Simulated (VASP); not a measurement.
# SrAl2 in VASP: single point with LDA

Aim: the single point of SrAl2 with LDA.

Everything below comes from runs of VASP 6.6.1. Logs are shortened: lines on timing, memory, paths and dates and some standing lists are left out, and cuts for length are marked.

## 1. The cell of the first run

The cell holds a slab with vacuum, 12 atoms: a = 4.465 Å, b = 4.465 Å, c = 33.045 Å, α = 90.00°, β = 90.00°, γ = 90.00°.

## 2. Single point, LDA

Contents of INCAR:

```
SYSTEM = SrAl2
PREC = Accurate
ENCUT = 400
EDIFF = 1E-6
ISMEAR = 0
SIGMA = 0.1
LREAL = .FALSE.
LASPH = .TRUE.
NELM = 120
ALGO = Normal
ISIF = 2
LWAVE = .FALSE.
LCHARG = .FALSE.
LDIPOL = .TRUE.
IDIPOL = 3
DIPOL = 0.5 0.5 0.496
NBANDS = 44
GGA_COMPAT = .FALSE.
NELMDL = -8
```

Contents of KPOINTS:

```
Automatic mesh
0
G
  6 6 1
  0 0 0
```

Contents of POSCAR:

```
SrAl2
1.0
    4.4654826100      0.0000000000      0.0000000000
    0.0000000000      4.4654826100      0.0000000000
    0.0000000000      0.0000000000     33.0453584500
Sr Al
4 8
Direct
    0.0000000000      0.5000000000      0.3026143601
    0.5000000000      0.0000000000      0.4582802818
    0.0000000000      0.5000000000      0.5375899527
    0.5000000000      0.0000000000      0.6856185071
    0.5000000000      0.0000000000      0.3321257795
    0.0000000000      0.0000000000      0.3804473162
    0.5000000000      0.5000000000      0.3804473162
    0.0000000000      0.5000000000      0.4287688530
    0.5000000000      0.0000000000      0.5641788044
    0.0000000000      0.0000000000      0.6117057758
    0.5000000000      0.5000000000      0.6117057758
    0.0000000000      0.5000000000      0.6596733521
```

Potentials or basis: VASP PAW LDA potentials, release 64 (Sr_sv, Al).

Command:

```
cat potpaw_LDA.64/Sr_sv/POTCAR potpaw_LDA.64/Al/POTCAR > POTCAR
mpirun -np 1 vasp_std > vasp.out
```

OUTCAR:

```text
SYSTEM = SrAl2
   PREC = Accurate
   ENCUT = 400
   EDIFF = 1E-6
   ISMEAR = 0
   LREAL = .FALSE.
   LASPH = .TRUE.
   NELM = 120
   ISIF = 2
   NELMDL = -8

 ion  position               nearest neighbor table
   1  0.000  0.500  0.303-   5 3.30   5 3.30   5 3.30   5 3.30   6 3.41   7 3.41   7 3.41   6 3.41
                             8 4.17
   2  0.500  0.000  0.458-   8 3.30   8 3.30   8 3.30   8 3.30   7 3.41   6 3.41   6 3.41   7 3.41
                             9 3.50   3 4.10   3 4.10   3 4.10   3 4.10   5 4.17
   3  0.000  0.500  0.538-   9 3.28   9 3.28   9 3.28   9 3.28  10 3.31  11 3.31  11 3.31  10 3.31
                             8 3.60  12 4.03   2 4.10   2 4.10   2 4.10   2 4.10
   4  0.500  0.000  0.686-  12 3.27  12 3.27  12 3.27  12 3.27  11 3.31  10 3.31  10 3.31  11 3.31
                             9 4.01
   5  0.500  0.000  0.332-   6 2.74   7 2.74   7 2.74   6 2.74   1 3.30   1 3.30   1 3.30   1 3.30
                             2 4.17
   6  0.000  0.000  0.380-   5 2.74   5 2.74   8 2.74   8 2.74   7 3.16   7 3.16   7 3.16   7 3.16
                             1 3.41   1 3.41   2 3.41   2 3.41
   7  0.500  0.500  0.380-   5 2.74   5 2.74   8 2.74   8 2.74   6 3.16   6 3.16   6 3.16   6 3.16
                             1 3.41   1 3.41   2 3.41   2 3.41
   8  0.000  0.500  0.429-   6 2.74   7 2.74   6 2.74   7 2.74   2 3.30   2 3.30   2 3.30   2 3.30
                             3 3.60   1 4.17
   9  0.500  0.000  0.564-  10 2.73  11 2.73  11 2.73  10 2.73   3 3.28   3 3.28   3 3.28   3 3.28
                             2 3.50   4 4.01
  10  0.000  0.000  0.612-   9 2.73   9 2.73  12 2.74  12 2.74  11 3.16  11 3.16  11 3.16  11 3.16
                             4 3.31   4 3.31   3 3.31   3 3.31
  11  0.500  0.500  0.612-   9 2.73   9 2.73  12 2.74  12 2.74  10 3.16  10 3.16  10 3.16  10 3.16
                             4 3.31   4 3.31   3 3.31   3 3.31
  12  0.000  0.500  0.660-  10 2.74  11 2.74  10 2.74  11 2.74   4 3.27   4 3.27   4 3.27   4 3.27
                             3 4.03

  LATTYP: Found a simple tetragonal cell.
 ALAT       =     4.4654826100
 C/A-ratio  =     7.4001762712

  Lattice vectors:

 A1 = (   4.4654826100,   0.0000000000,   0.0000000000)
 A2 = (   0.0000000000,   4.4654826100,   0.0000000000)
 A3 = (   0.0000000000,   0.0000000000,  33.0453584500)

Analysis of symmetry for initial positions (statically):
=====================================================================
 Subroutine PRICEL returns:
 Original cell was already a primitive cell.

 Routine SETGRP: Setting up the symmetry group for a
 simple tetragonal supercell.

 Subroutine GETGRP returns: Found  8 space group operations
 (whereof  4 operations were pure point group operations)
 out of a pool of 16 trial point group operations.

The static configuration has the point symmetry C_2v.
 The point group associated with its full space group is C_4v.

Analysis of symmetry for dynamics (positions and initial velocities):
[... 146 lines left out ...]
   LEPSILON=     F    determine dielectric tensor
   LRPA    =     F    only Hartree local field effects (RPA)
 non-spin polarized calculation
 Gauss-broadening in eV      SIGMA  =   0.10
  energy-cutoff  :      400.00
  volume of cell :      658.94
 maximum number of plane-waves:     12005
 NGX is ok and might be reduce to    30

 dipolmoment           0.000000      0.000000     -1.212743 electrons x Angstroem

 number of electron      64.0000000 magnetization

 dipolmoment           0.000000      0.000000      0.012345 electrons x Angstroem

 Free energy of the ion-electron system (eV)
  ---------------------------------------------------
  ext. energy  EPLUGINS =         0.00000000
  ---------------------------------------------------
  free energy    TOTEN  =       -43.28688870 eV

  energy without entropy =      -43.25796511  energy(sigma->0) =      -43.27242690

 E-fermi :   0.5697     XC(G=0):  -4.8383

 val. band max:        0.5543288272   @ k =   0.3333   0.3333   0.0000
 cond. band min:       0.5923838605   @ k =   0.3333   0.0000   0.0000
 fundamental gap:      0.0380550333
 Fermi energy:         0.5697097230

 k-point     1 :       0.0000    0.0000    0.0000
  band No.  band energies     occupation
      1     -35.3990      2.00000
      2     -35.2040      2.00000
      3     -34.8166      2.00000
      4     -34.6949      2.00000
      5     -17.6367      2.00000
      6     -17.4737      2.00000
[... 459 lines left out ...]
     43       3.6544      0.00000
     44       3.6544      0.00000

------------------------ aborting loop because EDIFF is reached ----------------------------------------

 vacuum level on the upper side and lower side of the slab       (xc-potential included)        -0.036        -0.071

  FORCE on cell =-STRESS in cart. coord.  units (eV):
  Direction    XX          YY          ZZ          XY          YZ          ZX
  --------------------------------------------------------------------------------------
  -------------------------------------------------------------------------------------
  Total       -4.8757221     -4.8757221     -1.5302043      0.0000000      0.0000000      0.0000000
  in kB      -11.8550189    -11.8550189     -3.7205978      0.0000000      0.0000000      0.0000000
  external PRESSURE =      -9.1435452 kB  Pullay stress =       0.0000000 kB

 VOLUME and BASIS-vectors are now :
 -----------------------------------------------------------------------------
  energy-cutoff  :      400.00
  volume of cell :      658.94
      direct lattice vectors                 reciprocal lattice vectors
     4.465482610  0.000000000  0.000000000     0.223939961  0.000000000  0.000000000
     0.000000000  4.465482610  0.000000000     0.000000000  0.223939961  0.000000000
     0.000000000  0.000000000 33.045358450     0.000000000  0.000000000  0.030261436

 POSITION                                       TOTAL-FORCE (eV/Angst)
 -----------------------------------------------------------------------------------
      0.00000      2.23274     10.00000         0.000000      0.000000      0.303654
      2.23274      0.00000     15.14404         0.000000      0.000000     -0.260186
      0.00000      2.23274     17.76485         0.000000      0.000000     -0.012261
      2.23274      0.00000     22.65651         0.000000      0.000000     -0.018228
      2.23274      0.00000     10.97522         0.000000      0.000000     -0.008755
      0.00000      0.00000     12.57202         0.000000      0.000000     -0.016402
      2.23274      2.23274     12.57202         0.000000      0.000000     -0.016402
      0.00000      2.23274     14.16882         0.000000      0.000000     -0.009142
      2.23274      0.00000     18.64349         0.000000      0.000000      0.015022
      0.00000      0.00000     20.21404         0.000000      0.000000      0.024266
      2.23274      2.23274     20.21404         0.000000      0.000000      0.024266
      0.00000      2.23274     21.79914         0.000000      0.000000     -0.025833
 -----------------------------------------------------------------------------------
    total drift:                                0.000000      0.000000      0.000130

  FREE ENERGIE OF THE ION-ELECTRON SYSTEM (eV)
  ---------------------------------------------------
  free  energy   TOTEN  =       -43.2868886976 eV

  energy  without entropy=      -43.2579651070  energy(sigma->0) =      -43.27242690

 vacuum level on the upper side and lower side of the slab         3.217         3.134
```

It took 7.6 min on 1 thread of Intel Xeon 8481C, shared host; peak memory 0.43 GiB.

What came out:

- Free energy: -43.2869 eV
- Largest force: 0.304 eV/Å
- Band gap on the k mesh: zero (bands 32 and 33 overlap by 0.16 eV)

Forces in eV/Å, atoms in the order of the input:
```
Sr   0.000  0.000  0.304
Sr   0.000  0.000 -0.260
Sr   0.000  0.000 -0.012
Sr   0.000  0.000 -0.018
Al   0.000  0.000 -0.009
Al   0.000  0.000 -0.016
Al   0.000  0.000 -0.016
Al   0.000  0.000 -0.009
Al   0.000  0.000  0.015
Al   0.000  0.000  0.024
Al   0.000  0.000  0.024
Al   0.000  0.000 -0.026
```

The gap in the log of VASP goes by the Fermi energy; the results here count the filled bands.